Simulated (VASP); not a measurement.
Write the native input for VASP 6.6.1 that does the following.

* Task: single point
* Functional: LDA
* Potentials or basis: VASP PAW LDA potentials, release 64 (Mn_pv)
* Cutoff: 520 eV
* k mesh: 15 × 15 × 15
* Occupations: fermi-dirac, width 0.1 eV
* Spin: no spin polarisation
* Dipole correction: no
* Further INCAR settings: ALGO = Normal; EDIFF = 1e-06; NBANDS = 12

The structure of Mn lies in POSCAR:

```
Mn
1.0
   -1.3632514138      1.3632514138      1.3632514138
    1.3632514138     -1.3632514138      1.3632514138
    1.3632514138      1.3632514138     -1.3632514138
Mn
1
Direct
    0.0000000000      0.0000000000      0.0000000000
```

These files were run (other wordings do the same):

INCAR

```
SYSTEM = Mn
ALGO = Normal ; EDIFF = 1E-6
ENCUT = 520 ; ISIF = 2
ISMEAR = -1 ; LASPH = .True.
LCHARG = .False. ; LREAL = .False.
LWAVE = .False. ; NBANDS = 12
NELM = 100 ; PREC = Accurate
SIGMA = 0.1
```

KPOINTS

```
k-points
0
Gamma
  15 15 15
  0 0 0
```

Potentials or basis: VASP PAW LDA potentials, release 64 (Mn_pv).

Command:

```bash
$ cat potpaw_LDA.64/Mn_pv/POTCAR > POTCAR
$ mpirun -np 1 vasp_std > vasp.out
```

Results of the run:

- Pressure: 0.4 GPa

Caveat: the run has no spin polarisation.

Run time: 11 s on 1 thread of AMD EPYC 7R13 (shared host), peak memory 0.09 GiB.
